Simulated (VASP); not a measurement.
Write the native input for VASP 6.6.1 that does the following.

```yaml
Task: single point
Functional: PBEsol
Potentials_or_basis: VASP PAW PBE potentials, release 64 (Ag)
Cutoff: 400 eV
k_mesh: 15 × 15 × 1
Occupations: methfessel-paxton, width 0.1 eV
Spin: no spin polarisation
Dipole_correction: yes
Further_INCAR_settings: ALGO = Normal; EDIFF = 1e-06; NBANDS = 24; NELMDL = -8
```

The structure of Ag lies in POSCAR:

```
Ag
1.0
    2.9261087191      0.0000000000      0.0000000000
   -1.4630543596      2.5340844850      0.0000000000
    0.0000000000      0.0000000000     24.4014028980
Ag
3
Direct
    0.3333333333      0.6666666667      0.5457358026
    1.0000000000      0.0000000000      0.6383798982
    0.6666666667      0.3333333333      0.7321387286
```

The input as run:

INCAR

```
SYSTEM = Ag
ALGO = Normal
DIPOL = 0.5 0.5 0.639
EDIFF = 1E-6
ENCUT = 400
GGA = PS
GGA_COMPAT = .False.
IDIPOL = 3
ISIF = 2
ISMEAR = 1
LASPH = .True.
LCHARG = .True.
LDIPOL = .True.
LELF = .True.
LREAL = .False.
LVACPOTAV = .True.
LVHAR = .True.
LWAVE = .False.
NBANDS = 24
NELM = 120
NELMDL = -8
PREC = Accurate
SIGMA = 0.1
```

KPOINTS

```
k-points
0
Gamma
  15 15 1
  0 0 0
```

Potentials or basis: VASP PAW PBE potentials, release 64 (Ag).

Launch:

```console
$ cat potpaw_PBE.64/Ag/POTCAR > POTCAR
$ mpirun -np 1 vasp_std > vasp.out
```

It gave:

- Largest force: 0.112 eV/Å
- Band gap on the k mesh: zero (an odd number of electrons rules out a gap without spin polarisation)

Caveat: the PAW data sets were made with another functional, which shifts forces and pressure a little.

Wall time 110 s on 1 thread of Intel(R) Xeon(R) Processor (Emerald Rapids) (shared host), peak memory 0.26 GiB.
